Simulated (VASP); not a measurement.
# Si3Sn4 (P6/mmm) in VASP: notebook

The runs below take Si3Sn4 through single point, with PBE.

Program: VASP 6.6.1. These are calculated values, not measurements. Logs are shortened: lines on timing, memory, paths and dates and some standing lists are left out, and cuts for length are marked.

## (1) The cell of the first run

It takes space group P6/mmm (No. 191, hexagonal). Conventional cell: a = 5.953 Å, b = 5.953 Å, c = 5.550 Å, α = 90.00°, β = 90.00°, γ = 120.00°. Si (site symmetry -6m2) has 9 Sn at 3.26 to 3.44 Å and 9 Si at 3.44 to 4.42 Å within 4.5 Å. Within 3.7 Å of Si (site symmetry 6/mmm) lie 8 Sn at 2.77 to 2.98 Å. Sn (site symmetry mmm) has 4 Sn at 2.98 Å and 6 Si at 2.98 to 3.26 Å within 3.9 Å. Within 3.7 Å of Sn (site symmetry 6/mmm) lie 8 Si at 2.77 to 3.44 Å.

The cell was generated, and may not be a known phase.

## (2) Single point, PBE

Contents of INCAR:

```
SYSTEM = Si3Sn4
ALGO = Normal
EDIFF = 1E-6
ENCUT = 500
GGA = PE
GGA_COMPAT = .FALSE.
ISIF = 2
ISMEAR = 0
LASPH = .TRUE.
LCHARG = .TRUE.
LELF = .TRUE.
LREAL = .FALSE.
LVHAR = .TRUE.
LWAVE = .FALSE.
NBANDS = 43
NELM = 120
PREC = Accurate
SIGMA = 0.2
```

Contents of KPOINTS:

```
k-points
0
G
  3 3 3
  0 0 0
```

Contents of POSCAR:

```
Si3Sn4
1.0
    5.9531455091      0.0000000000      0.0000000000
   -2.9765727546      5.1555752433      0.0000000000
    0.0000000000      0.0000000000      5.5498753141
Si Sn
3 4
Direct
    0.3333333333      0.6666666667      0.0000000000
    0.6666666667      0.3333333333      0.0000000000
    0.0000000000      0.0000000000      0.5000000000
    0.5000000000      0.0000000000      0.5000000000
    0.0000000000      0.5000000000      0.5000000000
    0.5000000000      0.5000000000      0.5000000000
    0.0000000000      0.0000000000      0.0000000000
```

Potentials or basis: VASP PAW PBE potentials, release 64 (Si, Sn_d).

Started as:

```sh
> cat potpaw_PBE.64/Si/POTCAR potpaw_PBE.64/Sn_d/POTCAR > POTCAR
> mpirun -np 1 vasp_std > vasp.out
```

OUTCAR:

```text
SYSTEM = Si3Sn4
   EDIFF = 1E-6
   ENCUT = 500
   GGA = PE
   ISIF = 2
   ISMEAR = 0
   LASPH = .TRUE.
   LREAL = .FALSE.
   NELM = 120
   PREC = Accurate

 ion  position               nearest neighbor table
   1  0.333  0.667  0.000-   5 3.26   5 3.26   4 3.26   4 3.26   6 3.26   6 3.26   7 3.44   7 3.44
                             7 3.44
   2  0.667  0.333  0.000-   5 3.26   5 3.26   4 3.26   4 3.26   6 3.26   6 3.26   7 3.44   7 3.44
                             7 3.44
   3  0.000  0.000  0.500-   7 2.77   7 2.77   6 2.98   6 2.98   4 2.98   4 2.98   5 2.98   5 2.98

   4  0.500  0.000  0.500-   5 2.98   5 2.98   3 2.98   3 2.98   6 2.98   6 2.98   2 3.26   2 3.26
                             1 3.26   1 3.26
   5  0.000  0.500  0.500-   4 2.98   4 2.98   6 2.98   6 2.98   3 2.98   3 2.98   2 3.26   2 3.26
                             1 3.26   1 3.26
   6  0.500  0.500  0.500-   3 2.98   3 2.98   5 2.98   5 2.98   4 2.98   4 2.98   2 3.26   2 3.26
                             1 3.26   1 3.26
   7  0.000  0.000  0.000-   3 2.77   3 2.77   1 3.44   2 3.44   2 3.44   1 3.44   2 3.44   1 3.44

  LATTYP: Found a hexagonal cell.
 ALAT       =     5.9531455091
 C/A-ratio  =     0.9322593082

  Lattice vectors:

 A1 = (   5.9531455091,   0.0000000000,   0.0000000000)
 A2 = (  -2.9765727546,   5.1555752433,   0.0000000000)
 A3 = (   0.0000000000,   0.0000000000,   5.5498753141)

Analysis of symmetry for initial positions (statically):
=====================================================================
 Subroutine PRICEL returns:
 Original cell was already a primitive cell.

 Routine SETGRP: Setting up the symmetry group for a
 hexagonal supercell.

 Subroutine GETGRP returns: Found 24 space group operations
 (whereof 24 operations were pure point group operations)
 out of a pool of 24 trial point group operations.

The static configuration has the point symmetry D_6h.

Analysis of symmetry for dynamics (positions and initial velocities):
=====================================================================
 Subroutine PRICEL returns:
 Original cell was already a primitive cell.

 Routine SETGRP: Setting up the symmetry group for a
 hexagonal supercell.

 Subroutine GETGRP returns: Found 24 space group operations
 (whereof 24 operations were pure point group operations)
 out of a pool of 24 trial point group operations.

The dynamic configuration has the point symmetry D_6h.

 Subroutine INISYM returns: Found 24 space group operations
 (whereof 24 operations are pure point group operations),
 and found     1 'primitive' translations

[... 92 lines left out ...]
   ISYM   =      2    0-nonsym 1-usesym 2-fastsym
   POTIM  = 0.5000    time-step for ionic-motion
   TEBEG  =    0.0;   TEEND  =   0.0 temperature during run
   PSTRESS=    0.0 pullay stress
   NELECT =      68.0000    total number of electrons
   NUPDOWN=      -1.0000    fix difference up-down
   EMIN   =  10.00;   EMAX   =-10.00  energy-range for DOS
   EFERMI =   0.00;   METHOD = LEGACY
   ISMEAR =     0;   SIGMA  =   0.20  broadening in eV -4-tet -1-fermi 0-gaus
   EFERMI_NEDOS =   21; number of points for ismear=-14 and -15
   IALGO  =     38    algorithm
   IMIX   =      4    mixing-type and parameters
     AMIX     =   0.40;   BMIX     =  1.00
     AMIX_MAG =   1.60;   BMIX_MAG =  1.00
  volume/ion in A,a.u.               =      24.33       164.21
  Fermi-wavevector in a.u.,A,eV,Ry     =   1.205431  2.277933 19.770119  1.453063
  Thomas-Fermi vector in A             =   2.341127
   LORBIT       =      0    0 simple, 1 ext, 2 COOP (PROOUT), +10 PAW based schemes
   GGA     = PE    functional components
   LHFCALC =     F    Hartree Fock is set to
   AEXX    =    0.0000 exact exchange contribution
   IVDW    =     0    specifies the selected vdW correction
   LEPSILON=     F    determine dielectric tensor
   LRPA    =     F    only Hartree local field effects (RPA)
 non-spin polarized calculation
 Gauss-broadening in eV      SIGMA  =   0.20
  energy-cutoff  :      500.00
  volume of cell :      170.34
 maximum number of plane-waves:      4335
 NGX is ok and might be reduce to    48

 number of electron      67.9999989 magnetization

 Free energy of the ion-electron system (eV)
  ---------------------------------------------------
  ext. energy  EPLUGINS =         0.00000000
  ---------------------------------------------------
  free energy    TOTEN  =       -27.68419539 eV

  energy without entropy =      -27.61554458  energy(sigma->0) =      -27.64986999

 E-fermi :   7.4305     XC(G=0): -10.1105

 val. band max:        7.4236621093   @ k =   0.3333   0.0000   0.3333
 cond. band min:       7.5683598298   @ k =   0.3333   0.3333   0.0000
 fundamental gap:      0.1446977205
 Fermi energy:         7.4304952400

 k-point     1 :       0.0000    0.0000    0.0000
  band No.  band energies     occupation
      1     -14.5692      2.00000
      2     -14.4914      2.00000
      3     -14.4914      2.00000
      4     -14.3786      2.00000
      5     -14.3067      2.00000
      6     -14.2745      2.00000
[... 265 lines left out ...]
     42      10.9507      0.00000
     43      10.9522      0.00000

------------------------ aborting loop because EDIFF is reached ----------------------------------------

  FORCE on cell =-STRESS in cart. coord.  units (eV):
  Direction    XX          YY          ZZ          XY          YZ          ZX
  --------------------------------------------------------------------------------------
  -------------------------------------------------------------------------------------
  Total       -0.1827369     -0.1827369      0.7134659      0.0000000      0.0000000      0.0000000
  in kB       -1.7188183     -1.7188183      6.7108411      0.0000000      0.0000000      0.0000000
  external PRESSURE =       1.0910682 kB  Pullay stress =       0.0000000 kB

 VOLUME and BASIS-vectors are now :
 -----------------------------------------------------------------------------
  energy-cutoff  :      500.00
  volume of cell :      170.34
      direct lattice vectors                 reciprocal lattice vectors
     5.953145509  0.000000000  0.000000000     0.167978424  0.096982388  0.000000000
    -2.976572755  5.155575243  0.000000000     0.000000000  0.193964777  0.000000000
     0.000000000  0.000000000  5.549875314     0.000000000  0.000000000  0.180184228

 POSITION                                       TOTAL-FORCE (eV/Angst)
 -----------------------------------------------------------------------------------
     -0.00000      3.43705      0.00000         0.000000     -0.000000     -0.000000
      2.97657      1.71853      0.00000        -0.000000      0.000000      0.000000
      0.00000      0.00000      2.77494        -0.000000      0.000000      0.000000
      2.97657      0.00000      2.77494        -0.000000      0.000000      0.000000
     -1.48829      2.57779      2.77494        -0.000000      0.000000      0.000000
      1.48829      2.57779      2.77494        -0.000000      0.000000      0.000000
      0.00000      0.00000      0.00000        -0.000000      0.000000      0.000000
 -----------------------------------------------------------------------------------
    total drift:                                0.000000     -0.000000     -0.000000

  FREE ENERGIE OF THE ION-ELECTRON SYSTEM (eV)
  ---------------------------------------------------
  free  energy   TOTEN  =       -27.6841953909 eV

  energy  without entropy=      -27.6155445818  energy(sigma->0) =      -27.64986999
```

OSZICAR:

```text
N       E                     dE             d eps       ncg     rms          rms(c)
DAV:   1     0.650652619403E+03    0.65065E+03   -0.31496E+04   540   0.209E+03
DAV:   2     0.672013849909E+02   -0.58345E+03   -0.56958E+03   524   0.564E+02
DAV:   3    -0.222512605011E+02   -0.89453E+02   -0.86838E+02   569   0.188E+02
DAV:   4    -0.277156919863E+02   -0.54644E+01   -0.53285E+01   613   0.475E+01
DAV:   5    -0.279005627232E+02   -0.18487E+00   -0.18447E+00   752   0.871E+00    0.439E+00
DAV:   6    -0.277179297082E+02    0.18263E+00   -0.38766E-01   629   0.408E+00    0.243E+00
DAV:   7    -0.276874109848E+02    0.30519E-01   -0.15325E-01   648   0.250E+00    0.725E-01
DAV:   8    -0.276842220084E+02    0.31890E-02   -0.17866E-02   597   0.113E+00    0.201E-01
DAV:   9    -0.276841530224E+02    0.68986E-04   -0.20754E-03   680   0.400E-01    0.751E-02
DAV:  10    -0.276841865015E+02   -0.33479E-04   -0.34144E-04   592   0.146E-01    0.450E-02
DAV:  11    -0.276841961702E+02   -0.96686E-05   -0.33271E-05   714   0.378E-02    0.105E-02
DAV:  12    -0.276841953909E+02    0.77925E-06   -0.23857E-06   442   0.122E-02
   1 F= -.27684195E+02 E0= -.27649870E+02  d E =-.686508E-01
```

stdout:

```text
POSCAR found type information on POSCAR SiSn
 POSCAR found :  2 types and       7 ions
 scaLAPACK will be used
 LDA part: xc-table for (Slater+PW92), standard interpolation
 POSCAR, INCAR and KPOINTS ok, starting setup
 FFT: planning ... GRIDC
 FFT: planning ... GRID_SOFT
 FFT: planning ... GRID
 WAVECAR not read
 entering main loop
```

It took 33 s on 1 thread of Intel Xeon (Emerald Rapids), shared host; peak memory 0.29 GiB.

What came out:

```yaml
Free_energy: -27.6842 eV
Pressure: 0.1 GPa
Band_gap_on_the_k_mesh: zero (bands 34 and 35 overlap by 1.70 eV)
```

Levels at points of the mesh, in eV from the Fermi level:
| k point | band 30 | band 31 | band 32 | band 33 | band 34 | band 35 | band 36 | band 37 | band 38 | band 39 |
| --- | --- | --- | --- | --- | --- | --- | --- | --- | --- | --- |
| (0.00, 0.00, 0.00) | -3.06 | -3.02 | -1.98 | -0.57 | -0.57 | -0.55 | -0.55 | -0.23 | 0.78 | 0.78 |

Caveat: the k points lie up to 0.41 Å⁻¹ apart, too coarse for converged energies and pressures of a metal; spin-orbit coupling is left out, which moves the levels of the heavy elements.

## (3) Single point, PBE

This run uses another cell than the first one, of 24.23 Å³/atom.

Contents of INCAR:

```
SYSTEM = Si3Sn4
PREC = Accurate
ENCUT = 500
EDIFF = 1E-6
ISMEAR = 0
SIGMA = 0.2
LREAL = .False.
LASPH = .True.
NELM = 120
ALGO = Normal
ISIF = 2
LWAVE = .False.
LCHARG = .True.
GGA = PE
LELF = .True.
LVHAR = .True.
NBANDS = 43
GGA_COMPAT = .False.
```

Contents of KPOINTS:

```
Automatic mesh
0
Gamma
  3 3 3
  0 0 0
```

Contents of POSCAR:

```
Si3Sn4
1.0
    5.9402975296      0.0000000029      0.0000000000
   -2.9701487673      5.1444485652      0.0000000000
    0.0000000000      0.0000000000      5.5512356514
Si Sn
3 4
Direct
    0.3333333333      0.6666666667      0.5000000000
    0.6666666667      0.3333333333      0.5000000000
    0.0000000000      0.0000000000      0.0000000000
    0.0000000000      0.0000000000      0.5000000000
    0.5000000000      0.0000000000      0.0000000000
    0.0000000000      0.5000000000      0.0000000000
    0.5000000000      0.5000000000      0.0000000000
```

Potentials or basis: VASP PAW PBE potentials, release 64 (Si, Sn_d).

Started as:

```sh
> cat potpaw_PBE.64/Si/POTCAR potpaw_PBE.64/Sn_d/POTCAR > POTCAR
> mpirun -np 1 vasp_std > vasp.out
```

Run time: 48 s. Hardware: 1 thread of Intel Xeon 8481C, shared host; peak memory 0.29 GiB.

Results (log left out):

| Quantity | Value |
| --- | --- |
| Free energy | -27.6842 eV |
| Pressure | 0.3 GPa |
| Band gap on the k mesh | zero (bands 34 and 35 overlap by 1.71 eV) |

Stress tensor (GPa, compression positive):
```
0.18 0.00 0.00
0.00 0.18 0.00
0.00 0.00 0.65
```

Levels at points of the mesh, in eV from the Fermi level:
| k point | band 32 | band 33 | band 34 | band 35 | band 36 | band 37 |
| --- | --- | --- | --- | --- | --- | --- |
| (0.00, 0.00, 0.00) | -1.97 | -0.58 | -0.58 | -0.55 | -0.55 | -0.23 |

Caveat: the k points lie up to 0.41 Å⁻¹ apart, too coarse for converged energies and pressures of a metal; spin-orbit coupling is left out, which moves the levels of the heavy elements.

The gap in the log of VASP goes by the Fermi energy; the results here count the filled bands.